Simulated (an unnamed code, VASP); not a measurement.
## InAs in VASP and in the unnamed code

```
In As
1.0
     4.28600    0.00000    0.00000
    -2.14300    3.71178    0.00000
     0.00000    0.00000   28.00000
In As
1 1
Direct
  0.33333 0.66667 0.50255
  0.66667 0.33333 0.49745
```

Alike in both runs: task single point; functional PBE; dispersion D3(BJ); k mesh 9 × 9 × 1; occupations gaussian, width 0.01 eV; no spin polarisation.

|  | VASP | unnamed code |
| --- | --- | --- |
| version | VASP 6.6.1 | unnamed code |
| potentials or method | VASP PAW PBE potentials, release 64 (In_d, As), cutoff 400 eV | scalar-relativistic, plane waves, PAW |
| valence electrons in the cell | 18 | 28 |

|  | VASP | unnamed code | unnamed code less VASP |
| --- | --- | --- | --- |
| gap on the k mesh at the Fermi level (eV) | 0.06 | 0.06 | -0.001 |
| least direct gap on the mesh (eV) | 0.61 | 0.61 | 0.000 |
| rms of the force components (eV/Å) | 0.150 | 0.152 | +0.0020 |

Atom by atom the forces differ by 0.002 eV/Å (rms over components). VASP's potentials hold 18 valence electrons a cell and the unnamed code's 28, so a difference there can come from the potentials and not from the codes.

Time and hardware:

- unnamed code: 9.4 s of wall time on 1 thread of an Intel Xeon Platinum 8488C (Sapphire Rapids), started by `dft run input.yaml --threads 1 --pin off --max-ram 3072MiB --backend cpu --events-out ev --progress --plain --runs-dir out`.

Each time is that of a single run on a host shared with other jobs, which can slow it. A run may also have computed things that aren't shown. The unnamed code was a development build.
